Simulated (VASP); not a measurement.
A run of VASP 6.6.1 is set up as follows.

The input INCAR:

```
  PREC = Accurate
  ENCUT = 600
  EDIFF = 1E-6
  ISMEAR = 0
  SIGMA = 0.1
  LREAL = False
  LASPH = True
  NELM = 80
  ALGO = Normal
  ISIF = 3
  LWAVE = False
  LCHARG = False
  GGA = PE
  IBRION = 2
  NSW = 90
  EDIFFG = -0.04
```

File KPOINTS:

```
regular mesh
0
Gamma
  6 6 6
```

Contents of POSCAR:

```
LaO2F2
1.0
    1.7622660400     -6.5707421300      0.0000000000
    1.7622660400      6.5707421300      0.0000000000
    0.0000000000      0.0000000000      3.3793264300
La O F
1 2 2
Direct
    0.0000000000      0.0000000000      0.0000000000
    0.6373427400      0.3626572600      0.5000000000
    0.3626572600      0.6373427400      0.5000000000
    0.7966622600      0.2033377400      0.0000000000
    0.2033377400      0.7966622600      0.0000000000
```

Potentials or basis: VASP PAW PBE potentials, release 64 (La, O, F).

Launch:

```bash
$ cat potpaw_PBE.64/La/POTCAR potpaw_PBE.64/O/POTCAR potpaw_PBE.64/F/POTCAR > POTCAR
$ mpirun -np 1 vasp_std > vasp.out
```

(1) Predict the relaxed volume.

(2) What does it give for the space group after relaxing (to 0.1 Å)?

## Answers

(1) 20.42 Å³/atom.

(2) Cmmm (No. 65).

Caveat: the volume moved by over 15 % at a fixed basis, so the end points are rough; an odd number of electrons without spin polarisation forces a metal; a magnetic or distorted state may lie lower.

The PBE cell relaxation behind this (5 atoms in its input) took 52 min of wall time on one MPI rank of Intel Xeon 6975P-C (Granite Rapids). The host was shared with other jobs.
